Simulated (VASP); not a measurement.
A run of VASP 6.6.1:

The input INCAR:

```
  PREC = Accurate
  ENCUT = 600
  EDIFF = 1E-7
  ISMEAR = 0
  SIGMA = 0.01
  LREAL = F
  LASPH = T
  NELM = 120
  ALGO = Normal
  ISIF = 3
  LWAVE = F
  LCHARG = F
  GGA = PE
  IBRION = 2
  NSW = 80
  EDIFFG = -0.01
  PSTRESS = 400.0
  GGA_COMPAT = F
  NELMIN = 4
```

Contents of KPOINTS:

```
regular mesh
0
Gamma
  4 4 6
```

Contents of POSCAR:

```
SiO2
1.0
    4.1773000000      0.0000000000      0.0000000000
    0.0000000000      4.1773000000      0.0000000000
    0.0000000000      0.0000000000      2.6652000000
Si O
2 4
Direct
    0.0000000000      0.0000000000      0.0000000000
    0.5000000000      0.5000000000      0.5000000000
    0.3059000000      0.3059000000      0.0000000000
    0.1941000000      0.8059000000      0.5000000000
    0.6941000000      0.6941000000      0.0000000000
    0.8059000000      0.1941000000      0.5000000000
```

Potentials or basis: VASP PAW PBE potentials, release 64 (Si, O).

Launch:

```console
$ cat potpaw_PBE.64/Si/POTCAR potpaw_PBE.64/O/POTCAR > POTCAR
$ mpirun -np 1 vasp_std > vasp.out
```

Hardware: 1 thread of Intel Xeon 8481C, with other jobs on the host.

**Question.** Estimate the wall time of this run.

**Answer.** Wall time 2.4 min on 1 thread of Intel Xeon 8481C, with other jobs on the host, peak memory 0.19 GiB. Counts: scf iterations 82, k points 24, ion steps 10.
